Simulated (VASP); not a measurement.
# Sb2SeClO4 (P4/mmm) in VASP: single point with r2SCAN

Aim: the single point of Sb2SeClO4 with r2SCAN.

All numbers are computed with VASP 6.6.1; they aren't measurements. Logs are shortened: lines on timing, memory, paths and dates and some standing lists are left out, and cuts for length are marked.

## (1) The cell of the first run

The structure is tetragonal, space group P4/mmm (No. 123). The conventional cell has a = 3.766 Å, b = 3.766 Å, c = 8.716 Å, α = 90.00°, β = 90.00°, γ = 90.00°. Within 4.4 Å of Cl (site symmetry 4/mmm) lie 8 Sb at 3.28 Å and 8 O at 3.56 Å and 4 Cl at 3.77 Å and 2 Se at 4.36 Å. Within 2.9 Å of Sb (site symmetry 4mm) lie 4 O at 2.19 Å. O (site symmetry 2mm) has 2 Sb at 2.19 Å and 2 Se at 2.31 Å and 5 O at 2.66 to 2.67 Å within 2.9 Å. Se (site symmetry 4/mmm) has 8 O at 2.31 Å within 3.0 Å.

## (2) Single point, r2SCAN

Contents of POSCAR:

```
Sb2SeClO4
1.0
    3.7664190000      0.0000000000      0.0000000000
    0.0000000000      3.7664190000      0.0000000000
    0.0000000000      0.0000000000      8.7155830000
Cl Sb O Se
1 2 4 1
Direct
    0.0000000000      0.0000000000      0.5000000000
    0.5000000000      0.5000000000      0.7194000000
    0.5000000000      0.5000000000      0.2806000000
    0.5000000000      0.0000000000      0.8470000000
    0.0000000000      0.5000000000      0.8470000000
    0.5000000000      0.0000000000      0.1530000000
    0.0000000000      0.5000000000      0.1530000000
    0.0000000000      0.0000000000      0.0000000000
```

Contents of INCAR.step1:

```
PREC     = Accurate       # precision mode
ENCUT    = 660            # plane-wave cutoff, eV
ISMEAR   = 1              # smearing method
SIGMA    = 0.0647         # smearing width, eV
LREAL    = F              # projectors in reciprocal space
LASPH    = T              # aspherical terms in the spheres
NELM     = 120            # most SCF steps
NBANDS   = 34             # bands
GGA      = PE             # functional
ALGO     = Normal         # electronic algorithm
EDIFF    = 1E-5           # SCF threshold, eV
LWAVE    = T              # write WAVECAR
LCHARG   = F              # write CHGCAR
GGA_COMPAT= F
```

Contents of INCAR.step2:

```
PREC     = Accurate       # precision mode
ENCUT    = 660            # plane-wave cutoff, eV
EDIFF    = 1E-6           # SCF threshold, eV
ISMEAR   = 1              # smearing method
SIGMA    = 0.0647         # smearing width, eV
LREAL    = F              # projectors in reciprocal space
LASPH    = T              # aspherical terms in the spheres
NELM     = 120            # most SCF steps
ALGO     = Normal         # electronic algorithm
ISIF     = 2              # what is computed and relaxed
LWAVE    = F              # write WAVECAR
LCHARG   = F              # write CHGCAR
METAGGA  = R2SCAN         # meta-GGA
LMIXTAU  = T            
NBANDS   = 34             # bands
ISTART   = 1            
GGA_COMPAT= F
```

Contents of KPOINTS:

```
Automatic mesh
0
Gamma
  7 7 3
```

Potentials or basis: VASP PAW PBE potentials, release 64 (Cl, Sb, O, Se).

On the command line:

```sh
$ cat potpaw_PBE.64/Cl/POTCAR potpaw_PBE.64/Sb/POTCAR potpaw_PBE.64/O/POTCAR potpaw_PBE.64/Se/POTCAR > POTCAR
$ cp INCAR.step1 INCAR
$ mpirun -np 1 vasp_std > vasp.out
$ cp INCAR.step2 INCAR
$ mpirun -np 1 vasp_std > vasp.out
```

OUTCAR:

```text
PREC = Accurate
   ENCUT = 660
   EDIFF = 1E-6
   ISMEAR = 1
   LREAL = F
   LASPH = T
   NELM = 120
   ISIF = 2
   METAGGA = R2SCAN
   ISTART = 1

 ion  position               nearest neighbor table
   1  0.000  0.000  0.500-
   2  0.500  0.500  0.719-   4 2.19   5 2.19   4 2.19   5 2.19
   3  0.500  0.500  0.281-   6 2.19   7 2.19   6 2.19   7 2.19
   4  0.500  0.000  0.847-   2 2.19   2 2.19   8 2.31   8 2.31
   5  0.000  0.500  0.847-   2 2.19   2 2.19   8 2.31   8 2.31
   6  0.500  0.000  0.153-   3 2.19   3 2.19   8 2.31   8 2.31
   7  0.000  0.500  0.153-   3 2.19   3 2.19   8 2.31   8 2.31
   8  0.000  0.000  0.000-   4 2.31   5 2.31   6 2.31   7 2.31   5 2.31   7 2.31   4 2.31   6 2.31

  LATTYP: Found a simple tetragonal cell.
 ALAT       =     3.7664190000
 C/A-ratio  =     2.3140237451

  Lattice vectors:

 A1 = (   3.7664190000,   0.0000000000,   0.0000000000)
 A2 = (   0.0000000000,   3.7664190000,   0.0000000000)
 A3 = (   0.0000000000,   0.0000000000,   8.7155830000)

Analysis of symmetry for initial positions (statically):
=====================================================================
 Subroutine PRICEL returns:
 Original cell was already a primitive cell.

 Routine SETGRP: Setting up the symmetry group for a
 simple tetragonal supercell.

 Subroutine GETGRP returns: Found 16 space group operations
 (whereof 16 operations were pure point group operations)
 out of a pool of 16 trial point group operations.

The static configuration has the point symmetry D_4h.

Analysis of symmetry for dynamics (positions and initial velocities):
=====================================================================
 Subroutine PRICEL returns:
 Original cell was already a primitive cell.

 Routine SETGRP: Setting up the symmetry group for a
 simple tetragonal supercell.

 Subroutine GETGRP returns: Found 16 space group operations
 (whereof 16 operations were pure point group operations)
 out of a pool of 16 trial point group operations.

The dynamic configuration has the point symmetry D_4h.

 Subroutine INISYM returns: Found 16 space group operations
 (whereof 16 operations are pure point group operations),
 and found     1 'primitive' translations

----------------------------------------------------------------------------------------

[... 103 lines left out ...]
   IBRION =     -1    ionic relax: 0-MD 1-quasi-New 2-CG
   NFREE  =      0    steps in history (QN), initial steepest desc. (CG)
   ISIF   =      2    stress and relaxation
   ISYM   =      2    0-nonsym 1-usesym 2-fastsym
   POTIM  = 0.5000    time-step for ionic-motion
   TEBEG  =    0.0;   TEEND  =   0.0 temperature during run
   PSTRESS=    0.0 pullay stress
   NELECT =      47.0000    total number of electrons
   NUPDOWN=      -1.0000    fix difference up-down
   EMIN   =  10.00;   EMAX   =-10.00  energy-range for DOS
   EFERMI =   0.00;   METHOD = LEGACY
   ISMEAR =     1;   SIGMA  =   0.06  broadening in eV -4-tet -1-fermi 0-gaus
   EFERMI_NEDOS =   21; number of points for ismear=-14 and -15
   IALGO  =     38    algorithm
   IMIX   =      4    mixing-type and parameters
     AMIX     =   0.40;   BMIX     =  1.00
     AMIX_MAG =   1.60;   BMIX_MAG =  1.00
  volume/ion in A,a.u.               =      15.45       104.29
  Fermi-wavevector in a.u.,A,eV,Ry     =   1.185922  2.241068 19.135391  1.406412
  Thomas-Fermi vector in A             =   2.322106
   LORBIT       =      0    0 simple, 1 ext, 2 COOP (PROOUT), +10 PAW based schemes
   METAGGA = R2SCAN    functional components
   LHFCALC =     F    Hartree Fock is set to
   AEXX    =    0.0000 exact exchange contribution
   IVDW    =     0    specifies the selected vdW correction
   LEPSILON=     F    determine dielectric tensor
   LRPA    =     F    only Hartree local field effects (RPA)
 non-spin polarized calculation
 Methfessel and Paxton  Order N= 1 SIGMA  =   0.06
  energy-cutoff  :      660.00
  volume of cell :      123.64
 maximum number of plane-waves:      4780
 NGX is ok and might be reduce to    32

 number of electron      47.0000011 magnetization

 Free energy of the ion-electron system (eV)
  ---------------------------------------------------
  ext. energy  EPLUGINS =         0.00000000
  ---------------------------------------------------
  free energy    TOTEN  =      -101.31129256 eV

  energy without entropy =     -101.31264252  energy(sigma->0) =     -101.31174254

 E-fermi :   6.8879     XC(G=0): -10.8680

 val. band max:        6.8600866687   @ k =   0.4286   0.2857   0.0000
 cond. band min:       6.9541520047   @ k =   0.4286   0.2857   0.3333
 fundamental gap:      0.0940653360
 Fermi energy:         6.8879471645

 k-point     1 :       0.0000    0.0000    0.0000
  band No.  band energies     occupation
      1     -15.7948      2.00000
      2     -14.9896      2.00000
      3     -13.1366      2.00000
      4     -12.8456      2.00000
      5      -9.7496      2.00000
      6      -7.6696      2.00000
[... 729 lines left out ...]
     33      12.9978      0.00000
     34      13.8367      0.00000

------------------------ aborting loop because EDIFF is reached ----------------------------------------

  FORCE on cell =-STRESS in cart. coord.  units (eV):
  Direction    XX          YY          ZZ          XY          YZ          ZX
  --------------------------------------------------------------------------------------
  -------------------------------------------------------------------------------------
  Total       -1.8103290     -1.8103290     -2.1193674      0.0000000     -0.0000000      0.0000000
  in kB      -23.4592640    -23.4592640    -27.4639574      0.0000000     -0.0000000      0.0000000
  external PRESSURE =     -24.7941618 kB  Pullay stress =       0.0000000 kB

 VOLUME and BASIS-vectors are now :
 -----------------------------------------------------------------------------
  energy-cutoff  :      660.00
  volume of cell :      123.64
      direct lattice vectors                 reciprocal lattice vectors
     3.766419000  0.000000000  0.000000000     0.265504183  0.000000000  0.000000000
     0.000000000  3.766419000  0.000000000     0.000000000  0.265504183  0.000000000
     0.000000000  0.000000000  8.715583000     0.000000000  0.000000000  0.114737018

 POSITION                                       TOTAL-FORCE (eV/Angst)
 -----------------------------------------------------------------------------------
      0.00000      0.00000      4.35779         0.000000     -0.000000      0.000000
      1.88321      1.88321      6.26999         0.000000      0.000000      0.891094
      1.88321      1.88321      2.44559         0.000000     -0.000000     -0.891094
      1.88321      0.00000      7.38210         0.000000      0.000000     -0.340717
      0.00000      1.88321      7.38210        -0.000000     -0.000000     -0.340717
      1.88321      0.00000      1.33348         0.000000      0.000000      0.340717
      0.00000      1.88321      1.33348        -0.000000     -0.000000      0.340717
      0.00000      0.00000      0.00000         0.000000     -0.000000      0.000000
 -----------------------------------------------------------------------------------
    total drift:                                0.000000      0.000000      0.000000

  FREE ENERGIE OF THE ION-ELECTRON SYSTEM (eV)
  ---------------------------------------------------
  free  energy   TOTEN  =      -101.3112925579 eV

  energy  without entropy=     -101.3126425191  energy(sigma->0) =     -101.31174254
```

Run time: 6.3 min. Hardware: 1 thread of Intel Xeon 8481C, shared host; peak memory 0.38 GiB.

Results:

- Free energy: -101.3113 eV
- Pressure: -2.5 GPa
- Largest force: 0.891 eV/Å
- Band gap on the k mesh: zero (an odd number of electrons rules out a gap without spin polarisation)

Forces in eV/Å, atoms in the order of the input:
```
Cl   0.000  0.000  0.000
Sb   0.000  0.000  0.891
Sb   0.000  0.000 -0.891
O    0.000  0.000 -0.341
O    0.000  0.000 -0.341
O    0.000  0.000  0.341
O    0.000  0.000  0.341
Se   0.000  0.000  0.000
```

Stress tensor (GPa, compression positive):
```
-2.35  0.00  0.00
 0.00 -2.35  0.00
 0.00  0.00 -2.75
```

Levels at points of the mesh, in eV from the Fermi level:
```tsv
k point	band 20	band 21	band 22	band 23	band 24	band 25	band 26	band 27	band 28	band 29
(0.00, 0.00, 0.00)	-3.65	-3.65	-3.60	-2.74	-0.83	-0.21	0.52	0.52	2.02	3.67
```

Caveat: the PAW data sets were made with another functional, which shifts forces and pressure a little; spin-orbit coupling is left out, which moves the levels of the heavy elements; an odd number of electrons without spin polarisation forces a metal; a magnetic or distorted state may lie lower.

The gap in the log of VASP goes by the Fermi energy; the results here count the filled bands.